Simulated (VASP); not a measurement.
# As (I4_132) in VASP: single point with PBE

Aim: the single point of As with PBE.

Everything below comes from runs of VASP 6.6.1. Logs are shortened: lines on timing, memory, paths and dates and some standing lists are left out, and cuts for length are marked.

## 1. The cell of the first run

Symmetry: I4_132, No. 214, cubic system. The conventional cell has a = 6.462 Å, b = 6.462 Å, c = 6.462 Å, α = 90.00°, β = 90.00°, γ = 90.00°. Within 3.0 Å of As (site symmetry 32) lie 3 As at 2.28 Å.

The cell was generated, and may not be a known phase.

## 2. Single point, PBE

File INCAR:

```
SYSTEM = As
ALGO = Normal
EDIFF = 1E-6
ENCUT = 500
GGA = PE
GGA_COMPAT = .FALSE.
ISIF = 2
ISMEAR = 0
LASPH = .TRUE.
LCHARG = .TRUE.
LELF = .TRUE.
LREAL = .FALSE.
LVHAR = .TRUE.
LWAVE = .FALSE.
NBANDS = 18
NELM = 120
PREC = Accurate
SIGMA = 0.1
```

File KPOINTS:

```
k-points
0
G
  4 4 4
  0 0 0
```

File POSCAR:

```
As
1.0
   -3.2311951500      3.2311951500      3.2311951500
    3.2311951500     -3.2311951500      3.2311951500
    3.2311951500      3.2311951500     -3.2311951500
As
4
Direct
    0.7500000000      0.7500000000      0.7500000000
    0.5000000000      0.0000000000      0.7500000000
    0.0000000000      0.7500000000      0.5000000000
    0.7500000000      0.5000000000      0.0000000000
```

Potentials or basis: VASP PAW PBE potentials, release 64 (As).

The run is started by

```sh
$ cat potpaw_PBE.64/As/POTCAR > POTCAR
$ mpirun -np 1 vasp_std > vasp.out
```

OUTCAR:

```text
SYSTEM = As
   EDIFF = 1E-6
   ENCUT = 500
   GGA = PE
   ISIF = 2
   ISMEAR = 0
   LASPH = .TRUE.
   LREAL = .FALSE.
   NELM = 120
   PREC = Accurate

 ion  position               nearest neighbor table
   1  0.750  0.750  0.750-   2 2.28   3 2.28   4 2.28
   2  0.500  0.000  0.750-   1 2.28   4 2.28   3 2.28
   3  0.000  0.750  0.500-   1 2.28   4 2.28   2 2.28
   4  0.750  0.500  0.000-   1 2.28   3 2.28   2 2.28

  LATTYP: Found a body centered cubic cell.
 ALAT       =     6.4623903000

  Lattice vectors:

 A1 = (  -3.2311951500,   3.2311951500,   3.2311951500)
 A2 = (   3.2311951500,  -3.2311951500,   3.2311951500)
 A3 = (   3.2311951500,   3.2311951500,  -3.2311951500)

Analysis of symmetry for initial positions (statically):
=====================================================================
 Subroutine PRICEL returns:
 Original cell was already a primitive cell.

 Routine SETGRP: Setting up the symmetry group for a
 body centered cubic supercell.

 Subroutine GETGRP returns: Found 24 space group operations
 (whereof  3 operations were pure point group operations)
 out of a pool of 48 trial point group operations.

The static configuration has the point symmetry C_3 .
 The point group associated with its full space group is O   .

Analysis of symmetry for dynamics (positions and initial velocities):
=====================================================================
 Subroutine PRICEL returns:
 Original cell was already a primitive cell.

 Routine SETGRP: Setting up the symmetry group for a
 body centered cubic supercell.

 Subroutine GETGRP returns: Found 24 space group operations
 (whereof  3 operations were pure point group operations)
 out of a pool of 48 trial point group operations.

The dynamic configuration has the point symmetry C_3 .
 The point group associated with its full space group is O   .

 Subroutine INISYM returns: Found 24 space group operations
 (whereof  3 operations are pure point group operations),
 and found     1 'primitive' translations

----------------------------------------------------------------------------------------

                                     Primitive cell

  volume of cell :     134.9427

  direct lattice vectors                    reciprocal lattice vectors
    -3.231195150  3.231195150  3.231195150     0.000000000  0.154741505  0.154741505
     3.231195150 -3.231195150  3.231195150     0.154741505  0.000000000  0.154741505
     3.231195150  3.231195150 -3.231195150     0.154741505  0.154741505  0.000000000

  length of vectors
     5.596594169  5.596594169  5.596594169     0.218837535  0.218837535  0.218837535

  position of ions in fractional coordinates (direct lattice)
     0.750000000  0.750000000  0.750000000
     0.500000000  0.000000000  0.750000000
     0.000000000  0.750000000  0.500000000
     0.750000000  0.500000000  0.000000000

  ion indices of the primitive-cell ions
   primitive index   ion index
                 1           1
                 2           2
                 3           3
                 4           4

----------------------------------------------------------------------------------------

 KPOINTS: k-points

Automatic generation of k-mesh.
 Grid dimensions read from file:
 generate k-points for:    4    4    4

 Generating k-lattice:

  Cartesian coordinates                     Fractional coordinates (reciprocal lattice)
     0.000000000  0.038685376  0.038685376     0.250000000  0.000000000  0.000000000
     0.038685376  0.000000000  0.038685376     0.000000000  0.250000000  0.000000000
     0.038685376  0.038685376  0.000000000     0.000000000  0.000000000  0.250000000

  Length of vectors
     0.054709384  0.054709384  0.054709384

  Shift w.r.t. Gamma in fractional coordinates (k-lattice)
     0.000000000  0.000000000  0.000000000

 Subroutine IBZKPT returns following result:
 ===========================================

 Found      8 irreducible k-points:

 Following reciprocal coordinates:
            Coordinates               Weight
  0.000000  0.000000  0.000000      1.000000
  0.250000  0.000000  0.000000     12.000000
  0.500000  0.000000  0.000000      6.000000
  0.250000  0.250000  0.000000     24.000000
  0.250000  0.250000  0.250000      2.000000
 -0.250000  0.250000  0.250000      6.000000
  0.500000  0.500000  0.250000     12.000000
  0.500000  0.500000  0.500000      1.000000
   k-points           NKPTS =      8   k-points in BZ     NKDIM =      8   number of bands    NBANDS=     18
   number of dos      NEDOS =    301   number of ions     NIONS =      4
   total plane-waves  NPLWV =  74088
   dimension x,y,z NGX =    42 NGY =   42 NGZ =   42
   dimension x,y,z NGXF=    84 NGYF=   84 NGZF=   84
   ions per type =               4
   NGX,Y,Z   is equivalent  to a cutoff of  12.48, 12.48, 12.48 a.u.
   NGXF,Y,Z  is equivalent  to a cutoff of  24.95, 24.95, 24.95 a.u.
 SYSTEM =  As
   PREC   = accura    normal or accurate (medium, high low for compatibility)
   ISTART =      0    job   : 0-new  1-cont  2-samecut
   ICHARG =      2    charge: 1-file 2-atom 10-const
   ISPIN  =      1    spin polarized calculation?
   LNONCOLLINEAR =      F non collinear calculations
   LSORBIT =      F    spin-orbit coupling
   LASPH  =      T    aspherical Exc in radial PAW
   ENCUT  =  500.0 eV  36.75 Ry    6.06 a.u.  10.20 10.20 10.20*2*pi/ulx,y,z
   NELM   =    120;   NELMIN=  2; NELMDL= -5     # of ELM steps
   EDIFF  = 0.1E-05   stopping-criterion for ELM
   LREAL  =      F    real-space projection
   EDIFFG = 0.1E-04   stopping-criterion for IOM
   NSW    =      0    number of steps for IOM
   IBRION =     -1    ionic relax: 0-MD 1-quasi-New 2-CG
   NFREE  =      0    steps in history (QN), initial steepest desc. (CG)
   ISIF   =      2    stress and relaxation
   ISYM   =      2    0-nonsym 1-usesym 2-fastsym
   POTIM  = 0.5000    time-step for ionic-motion
   TEBEG  =    0.0;   TEEND  =   0.0 temperature during run
   PSTRESS=    0.0 pullay stress
   NELECT =      20.0000    total number of electrons
   NUPDOWN=      -1.0000    fix difference up-down
   EMIN   =  10.00;   EMAX   =-10.00  energy-range for DOS
   EFERMI =   0.00;   METHOD = LEGACY
   ISMEAR =     0;   SIGMA  =   0.10  broadening in eV -4-tet -1-fermi 0-gaus
   EFERMI_NEDOS =   21; number of points for ismear=-14 and -15
   IALGO  =     38    algorithm
   IMIX   =      4    mixing-type and parameters
     AMIX     =   0.40;   BMIX     =  1.00
     AMIX_MAG =   1.60;   BMIX_MAG =  1.00
  volume/ion in A,a.u.               =      33.74       227.66
  Fermi-wavevector in a.u.,A,eV,Ry     =   0.866366  1.637195 10.212409  0.750591
  Thomas-Fermi vector in A             =   1.984745
   LORBIT       =      0    0 simple, 1 ext, 2 COOP (PROOUT), +10 PAW based schemes
   GGA     = PE    functional components
   LHFCALC =     F    Hartree Fock is set to
   AEXX    =    0.0000 exact exchange contribution
   IVDW    =     0    specifies the selected vdW correction
   LEPSILON=     F    determine dielectric tensor
   LRPA    =     F    only Hartree local field effects (RPA)
 non-spin polarized calculation
 Gauss-broadening in eV      SIGMA  =   0.10
  energy-cutoff  :      500.00
  volume of cell :      134.94
 maximum number of plane-waves:      3463
 NGX is ok and might be reduce to    42

 number of electron      20.0000002 magnetization

 Free energy of the ion-electron system (eV)
  ---------------------------------------------------
  ext. energy  EPLUGINS =         0.00000000
  ---------------------------------------------------
  free energy    TOTEN  =       -14.99067924 eV

  energy without entropy =      -14.94758037  energy(sigma->0) =      -14.96912981

 E-fermi :   1.3195     XC(G=0):  -7.3970

 val. band max:        1.1257862342   @ k =   0.2500   0.2500   0.0000
 cond. band min:       1.3288448920   @ k =   0.5000   0.5000   0.2500
 fundamental gap:      0.2030586578
 Fermi energy:         1.3195202991

 k-point     1 :       0.0000    0.0000    0.0000
  band No.  band energies     occupation
      1     -13.3790      2.00000
      2      -9.0004      2.00000
      3      -9.0004      2.00000
      4      -9.0004      2.00000
      5      -3.9575      2.00000
      6      -3.9575      2.00000
[... 10 lines left out ...]
     17       8.8087      0.00000
     18       8.8087      0.00000

 k-point     2 :       0.2500    0.0000    0.0000
  band No.  band energies     occupation
      1     -13.1258      2.00000
      2     -10.5959      2.00000
      3      -9.0501      2.00000
      4      -7.5111      2.00000
      5      -3.9830      2.00000
      6      -3.7590      2.00000
[... 10 lines left out ...]
     17       8.0140      0.00000
     18       8.2040      0.00000

 k-point     3 :       0.5000    0.0000    0.0000
  band No.  band energies     occupation
      1     -12.6926      2.00000
      2     -11.5127      2.00000
      3      -9.0983      2.00000
      4      -6.9043      2.00000
      5      -4.0049      2.00000
      6      -3.5160      2.00000
[... 10 lines left out ...]
     17       7.4764      0.00000
     18       7.8615      0.00000

 k-point     4 :       0.2500    0.2500    0.0000
  band No.  band energies     occupation
      1     -12.6970      2.00000
      2     -11.4995      2.00000
      3      -9.1197      2.00000
      4      -6.9119      2.00000
      5      -3.9028      2.00000
      6      -3.4561      2.00000
[... 10 lines left out ...]
     17       7.3854      0.00000
     18       7.4899      0.00000

 k-point     5 :       0.2500    0.2500    0.2500
  band No.  band energies     occupation
      1     -12.2207      2.00000
      2     -12.2207      2.00000
      3      -8.0090      2.00000
      4      -8.0090      2.00000
      5      -3.3561      2.00000
      6      -3.3561      2.00000
[... 10 lines left out ...]
     17       7.7494      0.00000
     18       7.7494      0.00000

 k-point     6 :      -0.2500    0.2500    0.2500
  band No.  band energies     occupation
      1     -12.8666      2.00000
      2     -10.8625      2.00000
      3      -9.8978      2.00000
      4      -6.3356      2.00000
      5      -4.1427      2.00000
      6      -3.5888      2.00000
[... 10 lines left out ...]
     17       6.7539      0.00000
     18       7.2424      0.00000

 k-point     7 :       0.5000    0.5000    0.2500
  band No.  band energies     occupation
      1     -12.3945      2.00000
      2     -11.5191      2.00000
      3     -10.1926      2.00000
      4      -5.5214      2.00000
      5      -4.1308      2.00000
      6      -3.5245      2.00000
[... 10 lines left out ...]
     17       7.8033      0.00000
     18       7.8302      0.00000

 k-point     8 :       0.5000    0.5000    0.5000
  band No.  band energies     occupation
      1     -11.5256      2.00000
      2     -11.5256      2.00000
      3     -11.5256      2.00000
      4      -3.9288      2.00000
      5      -3.9288      2.00000
      6      -3.9288      2.00000
[... 10 lines left out ...]
     17       8.6889      0.00000
     18       8.6889      0.00000

------------------------ aborting loop because EDIFF is reached ----------------------------------------

  FORCE on cell =-STRESS in cart. coord.  units (eV):
  Direction    XX          YY          ZZ          XY          YZ          ZX
  --------------------------------------------------------------------------------------
  -------------------------------------------------------------------------------------
  Total        8.8545752      8.8545752      8.8545752      0.0000000     -0.0000000      0.0000000
  in kB      105.1305061    105.1305061    105.1305061      0.0000000     -0.0000000      0.0000000
  external PRESSURE =     105.1305061 kB  Pullay stress =       0.0000000 kB

 VOLUME and BASIS-vectors are now :
 -----------------------------------------------------------------------------
  energy-cutoff  :      500.00
  volume of cell :      134.94
      direct lattice vectors                 reciprocal lattice vectors
    -3.231195150  3.231195150  3.231195150     0.000000000  0.154741505  0.154741505
     3.231195150 -3.231195150  3.231195150     0.154741505  0.000000000  0.154741505
     3.231195150  3.231195150 -3.231195150     0.154741505  0.154741505  0.000000000

 POSITION                                       TOTAL-FORCE (eV/Angst)
 -----------------------------------------------------------------------------------
      2.42340      2.42340      2.42340        -0.000000      0.000000      0.000000
      0.80780      4.03899     -0.80780        -0.000000      0.000000     -0.000000
      4.03899     -0.80780      0.80780         0.000000     -0.000000      0.000000
     -0.80780      0.80780      4.03899        -0.000000     -0.000000     -0.000000
 -----------------------------------------------------------------------------------
    total drift:                                0.000000     -0.000000     -0.000000

  FREE ENERGIE OF THE ION-ELECTRON SYSTEM (eV)
  ---------------------------------------------------
  free  energy   TOTEN  =       -14.9906792387 eV

  energy  without entropy=      -14.9475803733  energy(sigma->0) =      -14.96912981
```

Run time: 28 s. Hardware: 1 thread of Intel Xeon 8481C, shared host; peak memory 0.23 GiB.

Results:

```yaml
Free_energy: -14.9907 eV
Pressure: 10.5 GPa
Band_gap_on_the_k_mesh: zero (bands 10 and 11 overlap by 1.91 eV)
```

Caveat: the cell stands under pressure.

The gap in the log of VASP goes by the Fermi energy; the results here count the filled bands.